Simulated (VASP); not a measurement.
A run of VASP 6.6.1:

File POSCAR:

```
Al
1.0
   -0.1011990000      2.0239800000      2.0239800000
    2.0239800000     -0.1011990000      2.0239800000
    1.9227810000      1.9227810000      0.0000000000
Al
1
Direct
    0.0000000000      0.0000000000      0.0000000000
```

File INCAR.step1:

```
SYSTEM = Al
  PREC = Accurate
  ENCUT = 520
  ISMEAR = 0
  SIGMA = 0.15
  LREAL = .False.
  LASPH = .True.
  NELM = 60
  NBANDS = 8
  GGA = PE
  ALGO = Normal
  EDIFF = 1E-4
  LWAVE = .True.
  LCHARG = .False.
```

The input INCAR.step2:

```
SYSTEM = Al
  PREC = Accurate
  ENCUT = 520
  EDIFF = 1E-6
  ISMEAR = 0
  SIGMA = 0.15
  LREAL = .False.
  LASPH = .True.
  NELM = 60
  ALGO = Normal
  ISIF = 2
  LWAVE = .False.
  LCHARG = .False.
  METAGGA = R2SCAN
  LMIXTAU = .True.
  NBANDS = 8
  ISTART = 1
```

KPOINTS

```
Automatic mesh
0
Gamma
  20 20 20
  0 0 0
```

Potentials or basis: VASP PAW PBE potentials, release 64 (Al).

Launch:

```console
$ cat potpaw_PBE.64/Al/POTCAR > POTCAR
$ cp INCAR.step1 INCAR
$ mpirun -np 1 vasp_std > vasp.out
$ cp INCAR.step2 INCAR
$ mpirun -np 1 vasp_std > vasp.out
```

Hardware: 1 thread of Oxide Virtual Turin-like Processor (shared host).

**Question.** How long does it take, and how much memory?

**Answer.** Run time: 8.5 min on 1 thread of Oxide Virtual Turin-like Processor (shared host), peak memory 0.21 GiB. Counts: k points 1166.
